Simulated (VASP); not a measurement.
# MnO (Fm-3m) in VASP: single point with PBE+U

Aim: the single point of MnO with PBE+U.

Program: VASP 6.6.1. These are calculated values, not measurements. Logs are shortened: lines on timing, memory, paths and dates and some standing lists are left out, and cuts for length are marked.

## Step 1: The cell of the first run

It takes space group Fm-3m (No. 225, cubic). The conventional cell has a = 4.444 Å, b = 4.444 Å, c = 4.444 Å, α = 90.00°, β = 90.00°, γ = 90.00°. Mn (site symmetry m-3m) has 6 O at 2.22 Å within 2.9 Å. O (site symmetry m-3m) has 6 Mn at 2.22 Å within 2.9 Å.

## Step 2: Single point, PBE+U

The input, INCAR:

```
SYSTEM = MnO
ALGO = Normal
EDIFF = 1E-6
ENCUT = 520
GGA = PE
ISIF = 2
ISMEAR = 0
LASPH = .TRUE.
LCHARG = .FALSE.
LDAU = .TRUE.
LDAUJ = 0 0
LDAUL = 2 -1
LDAUPRINT = 1
LDAUTYPE = 2
LDAUU = 3.9 0
LMAXMIX = 4
LREAL = .FALSE.
LWAVE = .FALSE.
NBANDS = 16
NELM = 150
PREC = Accurate
SIGMA = 0.05
```

The input, KPOINTS:

```
k-points
0
G
  12 12 12
  0 0 0
```

The input, POSCAR:

```
MnO
1.0
    0.0000000000      2.2220003343      2.2220003343
    2.2220003343      0.0000000000      2.2220003343
    2.2220003343      2.2220003343      0.0000000000
Mn O
1 1
Direct
    0.0000000000      0.0000000000      0.0000000000
    0.5000000000      0.5000000000      0.5000000000
```

Potentials or basis: VASP PAW PBE potentials, release 64 (Mn_pv, O).

On the command line:

```
$ cat potpaw_PBE.64/Mn_pv/POTCAR potpaw_PBE.64/O/POTCAR > POTCAR
$ mpirun -np 1 vasp_std > vasp.out
```

OUTCAR:

```text
SYSTEM = MnO
   EDIFF = 1E-6
   ENCUT = 520
   GGA = PE
   ISIF = 2
   ISMEAR = 0
   LASPH = .TRUE.
   LREAL = .FALSE.
   NELM = 150
   PREC = Accurate

 ion  position               nearest neighbor table
   1  0.000  0.000  0.000-   2 2.22   2 2.22   2 2.22   2 2.22   2 2.22   2 2.22
   2  0.500  0.500  0.500-   1 2.22   1 2.22   1 2.22   1 2.22   1 2.22   1 2.22

  LATTYP: Found a face centered cubic cell.
 ALAT       =     4.4440006686

  Lattice vectors:

 A1 = (   0.0000000000,   2.2220003343,   2.2220003343)
 A2 = (   2.2220003343,   0.0000000000,   2.2220003343)
 A3 = (   2.2220003343,   2.2220003343,   0.0000000000)

Analysis of symmetry for initial positions (statically):
=====================================================================
 Subroutine PRICEL returns:
 Original cell was already a primitive cell.

 Routine SETGRP: Setting up the symmetry group for a
 face centered cubic supercell.

 Subroutine GETGRP returns: Found 48 space group operations
 (whereof 48 operations were pure point group operations)
 out of a pool of 48 trial point group operations.

The static configuration has the point symmetry O_h .

Analysis of symmetry for dynamics (positions and initial velocities):
=====================================================================
 Subroutine PRICEL returns:
 Original cell was already a primitive cell.

 Routine SETGRP: Setting up the symmetry group for a
 face centered cubic supercell.

 Subroutine GETGRP returns: Found 48 space group operations
 (whereof 48 operations were pure point group operations)
 out of a pool of 48 trial point group operations.

The dynamic configuration has the point symmetry O_h .

 Subroutine INISYM returns: Found 48 space group operations
 (whereof 48 operations are pure point group operations),
 and found     1 'primitive' translations

----------------------------------------------------------------------------------------

                                     Primitive cell

  volume of cell :      21.9413

  direct lattice vectors                    reciprocal lattice vectors
     0.000000000  2.222000334  2.222000334    -0.225022468  0.225022468  0.225022468
     2.222000334  0.000000000  2.222000334     0.225022468 -0.225022468  0.225022468
     2.222000334  2.222000334  0.000000000     0.225022468  0.225022468 -0.225022468

  length of vectors
     3.142383008  3.142383008  3.142383008     0.389750348  0.389750348  0.389750348

  position of ions in fractional coordinates (direct lattice)
     0.000000000  0.000000000  0.000000000
     0.500000000  0.500000000  0.500000000

  ion indices of the primitive-cell ions
   primitive index   ion index
                 1           1
                 2           2

----------------------------------------------------------------------------------------

 KPOINTS: k-points

Automatic generation of k-mesh.
 Grid dimensions read from file:
 generate k-points for:   12   12   12

 Generating k-lattice:

  Cartesian coordinates                     Fractional coordinates (reciprocal lattice)
    -0.018751872  0.018751872  0.018751872     0.083333333  0.000000000  0.000000000
     0.018751872 -0.018751872  0.018751872     0.000000000  0.083333333  0.000000000
     0.018751872  0.018751872 -0.018751872     0.000000000  0.000000000  0.083333333

  Length of vectors
     0.032479196  0.032479196  0.032479196

  Shift w.r.t. Gamma in fractional coordinates (k-lattice)
     0.000000000  0.000000000  0.000000000

 Subroutine IBZKPT returns following result:
 ===========================================

 Found     72 irreducible k-points:

 Following reciprocal coordinates:
            Coordinates               Weight
  0.000000  0.000000  0.000000      1.000000
  0.083333  0.000000  0.000000      8.000000
  0.166667  0.000000  0.000000      8.000000
  0.250000  0.000000  0.000000      8.000000
  0.333333  0.000000  0.000000      8.000000
  0.416667  0.000000  0.000000      8.000000
[... 16 lines left out ...]
  0.500000  0.166667  0.000000     24.000000
 -0.416667  0.166667  0.000000     24.000000
 [... further k-points ...]
   k-points           NKPTS =     72   k-points in BZ     NKDIM =     72   number of bands    NBANDS=     16
   number of dos      NEDOS =    301   number of ions     NIONS =      2
   total plane-waves  NPLWV =  13824
   dimension x,y,z NGX =    24 NGY =   24 NGZ =   24
   dimension x,y,z NGXF=    48 NGYF=   48 NGZF=   48
   ions per type =               1   1
   NGX,Y,Z   is equivalent  to a cutoff of  12.70, 12.70, 12.70 a.u.
   NGXF,Y,Z  is equivalent  to a cutoff of  25.39, 25.39, 25.39 a.u.
 SYSTEM =  MnO
   PREC   = accura    normal or accurate (medium, high low for compatibility)
   ISTART =      0    job   : 0-new  1-cont  2-samecut
   ICHARG =      2    charge: 1-file 2-atom 10-const
   ISPIN  =      1    spin polarized calculation?
   LNONCOLLINEAR =      F non collinear calculations
   LSORBIT =      F    spin-orbit coupling
   LASPH  =      T    aspherical Exc in radial PAW
   ENCUT  =  520.0 eV  38.22 Ry    6.18 a.u.   5.84  5.84  5.84*2*pi/ulx,y,z
   NELM   =    150;   NELMIN=  2; NELMDL= -5     # of ELM steps
   EDIFF  = 0.1E-05   stopping-criterion for ELM
   LREAL  =      F    real-space projection
   EDIFFG = 0.1E-04   stopping-criterion for IOM
   NSW    =      0    number of steps for IOM
   IBRION =     -1    ionic relax: 0-MD 1-quasi-New 2-CG
   NFREE  =      0    steps in history (QN), initial steepest desc. (CG)
   ISIF   =      2    stress and relaxation
   ISYM   =      2    0-nonsym 1-usesym 2-fastsym
   POTIM  = 0.5000    time-step for ionic-motion
   TEBEG  =    0.0;   TEEND  =   0.0 temperature during run
   PSTRESS=    0.0 pullay stress
   NELECT =      19.0000    total number of electrons
   NUPDOWN=      -1.0000    fix difference up-down
   EMIN   =  10.00;   EMAX   =-10.00  energy-range for DOS
   EFERMI =   0.00;   METHOD = LEGACY
   ISMEAR =     0;   SIGMA  =   0.05  broadening in eV -4-tet -1-fermi 0-gaus
   EFERMI_NEDOS =   21; number of points for ismear=-14 and -15
   IALGO  =     38    algorithm
   IMIX   =      4    mixing-type and parameters
     AMIX     =   0.40;   BMIX     =  1.00
     AMIX_MAG =   1.60;   BMIX_MAG =  1.00
  volume/ion in A,a.u.               =      10.97        74.03
  Fermi-wavevector in a.u.,A,eV,Ry     =   1.560409  2.948746 33.128523  2.434878
  Thomas-Fermi vector in A             =   2.663626
   LORBIT       =      0    0 simple, 1 ext, 2 COOP (PROOUT), +10 PAW based schemes
 LDA+U is selected, type is set to LDAUTYPE =  2
   angular momentum for each species LDAUL =     2   -1
   U (eV)           for each species LDAUU =   3.9  0.0
   J (eV)           for each species LDAUJ =   0.0  0.0
   GGA     = PE    functional components
   LHFCALC =     F    Hartree Fock is set to
   AEXX    =    0.0000 exact exchange contribution
   IVDW    =     0    specifies the selected vdW correction
   LEPSILON=     F    determine dielectric tensor
   LRPA    =     F    only Hartree local field effects (RPA)
 non-spin polarized calculation
 Gauss-broadening in eV      SIGMA  =   0.05
  energy-cutoff  :      520.00
  volume of cell :       21.94
 maximum number of plane-waves:       609
   NGX = 11   NGY = 11   NGZ = 11

atom =   1  type =  1  l = 2

 onsite density matrix

spin component  1

  0.7736  0.0000  0.0000 -0.0000  0.0000
  0.0000  0.7736  0.0000 -0.0000 -0.0000
  0.0000  0.0000  0.1051 -0.0000 -0.0000
 -0.0000 -0.0000 -0.0000  0.7736  0.0000
  0.0000 -0.0000 -0.0000  0.0000  0.1051

spin component  2

  0.7736  0.0000  0.0000 -0.0000  0.0000
  0.0000  0.7736  0.0000 -0.0000 -0.0000
  0.0000  0.0000  0.1051 -0.0000 -0.0000
 -0.0000 -0.0000 -0.0000  0.7736  0.0000
  0.0000 -0.0000 -0.0000  0.0000  0.1051

 occupancies and eigenvectors

  o =  0.1051  v =  0.0000 -0.0000  0.9998 -0.0000  0.0201  0.0000  0.0000  0.0000  0.0000  0.0000      0.0000  0.0000  0.0000  0.0000  0.0000  0.0000  0.0000  0.0000  0.0000  0.0000
  o =  0.1051  v =  0.0000  0.0000  0.0000  0.0000  0.0000  0.0000 -0.0000  0.9998 -0.0000  0.0201      0.0000  0.0000  0.0000  0.0000  0.0000  0.0000  0.0000  0.0000  0.0000  0.0000
  o =  0.1051  v =  0.0000  0.0000 -0.0201 -0.0000  0.9998  0.0000  0.0000  0.0000  0.0000  0.0000      0.0000  0.0000  0.0000  0.0000  0.0000  0.0000  0.0000  0.0000  0.0000  0.0000
  o =  0.1051  v =  0.0000  0.0000  0.0000  0.0000  0.0000  0.0000  0.0000 -0.0201 -0.0000  0.9998      0.0000  0.0000  0.0000  0.0000  0.0000  0.0000  0.0000  0.0000  0.0000  0.0000
  o =  0.7736  v =  1.0000  0.0000  0.0000  0.0000  0.0000  0.0000  0.0000  0.0000  0.0000  0.0000      0.0000  0.0000  0.0000  0.0000  0.0000  0.0000  0.0000  0.0000  0.0000  0.0000
  o =  0.7736  v =  0.0000  0.0000  0.0000  0.0000  0.0000  1.0000  0.0000  0.0000  0.0000  0.0000      0.0000  0.0000  0.0000  0.0000  0.0000  0.0000  0.0000  0.0000  0.0000  0.0000
  o =  0.7736  v =  0.0000  0.0000  0.0000  0.0000  0.0000  0.0000 -0.1745 -0.0000 -0.9847 -0.0000      0.0000  0.0000  0.0000  0.0000  0.0000  0.0000  0.0000  0.0000  0.0000  0.0000
  o =  0.7736  v =  0.0000 -0.1745 -0.0000 -0.9847 -0.0000  0.0000  0.0000  0.0000  0.0000  0.0000      0.0000  0.0000  0.0000  0.0000  0.0000  0.0000  0.0000  0.0000  0.0000  0.0000
  o =  0.7736  v =  0.0000  0.0000  0.0000  0.0000  0.0000  0.0000 -0.9847 -0.0000  0.1745  0.0000      0.0000  0.0000  0.0000  0.0000  0.0000  0.0000  0.0000  0.0000  0.0000  0.0000
  o =  0.7736  v =  0.0000 -0.9847 -0.0000  0.1745  0.0000  0.0000  0.0000  0.0000  0.0000  0.0000      0.0000  0.0000  0.0000  0.0000  0.0000  0.0000  0.0000  0.0000  0.0000  0.0000

 number of electron      18.9999992 magnetization

 Free energy of the ion-electron system (eV)
  ---------------------------------------------------
  ext. energy  EPLUGINS =         0.00000000
  ---------------------------------------------------
  free energy    TOTEN  =       -11.15442092 eV

  energy without entropy =      -11.13621850  energy(sigma->0) =      -11.14531971

 E-fermi :   6.0661     XC(G=0): -11.9728

 val. band max:        6.0658301880   @ k =  -0.4167   0.1667   0.0000
 cond. band min:       6.0707459751   @ k =   0.5000   0.4167   0.0833
 fundamental gap:      0.0049157872
 Fermi energy:         6.0660648273

 k-point     1 :       0.0000    0.0000    0.0000
  band No.  band energies     occupation
      1     -41.1460      2.00000
      2     -41.1459      2.00000
      3     -41.1459      2.00000
      4     -12.8717      2.00000
      5       3.5950      2.00000
      6       3.5950      2.00000
[... 8 lines left out ...]
     15      24.0321      0.00000
     16      24.0322      0.00000
[... 419 lines left out ...]
 k-point    24 :      -0.4167    0.1667    0.0000
  band No.  band energies     occupation
      1     -41.2080      2.00000
      2     -41.1666      2.00000
      3     -41.1572      2.00000
      4     -11.9133      2.00000
      5      -0.1997      2.00000
      6       1.7339      2.00000
[... 8 lines left out ...]
     15      18.2004      0.00000
     16      20.5480      0.00000

 [... further k-points ...]
[... 5 lines left out ...]
  --------------------------------------------------------------------------------------
  -------------------------------------------------------------------------------------
  Total       -3.6632533     -3.6632533     -3.6632533     -0.0000000     -0.0000000      0.0000000
  in kB     -267.4946979   -267.4946979   -267.4946979     -0.0000000     -0.0000000      0.0000000
  external PRESSURE =    -267.4946979 kB  Pullay stress =       0.0000000 kB

 VOLUME and BASIS-vectors are now :
 -----------------------------------------------------------------------------
  energy-cutoff  :      520.00
  volume of cell :       21.94
      direct lattice vectors                 reciprocal lattice vectors
     0.000000000  2.222000334  2.222000334    -0.225022468  0.225022468  0.225022468
     2.222000334  0.000000000  2.222000334     0.225022468 -0.225022468  0.225022468
     2.222000334  2.222000334  0.000000000     0.225022468  0.225022468 -0.225022468

 POSITION                                       TOTAL-FORCE (eV/Angst)
 -----------------------------------------------------------------------------------
      0.00000      0.00000      0.00000         0.000000      0.000000      0.000000
      2.22200      2.22200      2.22200        -0.000000     -0.000000     -0.000000
 -----------------------------------------------------------------------------------
    total drift:                                0.000000     -0.000000     -0.000000

  FREE ENERGIE OF THE ION-ELECTRON SYSTEM (eV)
  ---------------------------------------------------
  free  energy   TOTEN  =       -11.1544209234 eV

  energy  without entropy=      -11.1362184988  energy(sigma->0) =      -11.14531971
```

It took 17 s on 1 thread of Intel Xeon Platinum 8488C (Sapphire Rapids), shared host; peak memory 0.15 GiB.

Results:

```yaml
Free_energy: -11.1544 eV
Pressure: -26.7 GPa
```

Eigenvalues of the final occupation matrices:
```tsv
site	spin	trace	eigenvalues
site 1 d	1	2.53	0.11 0.11 0.77 0.77 0.77
site 1 d	2	2.53	0.11 0.11 0.77 0.77 0.77
```

Caveat: an odd number of electrons without spin polarisation forces a metal; a magnetic or distorted state may lie lower; the run has no spin polarisation; U without spin polarisation on a metal has little footing. Spin polarisation is off, so any magnetic state and its effect on volume and gap are missing.
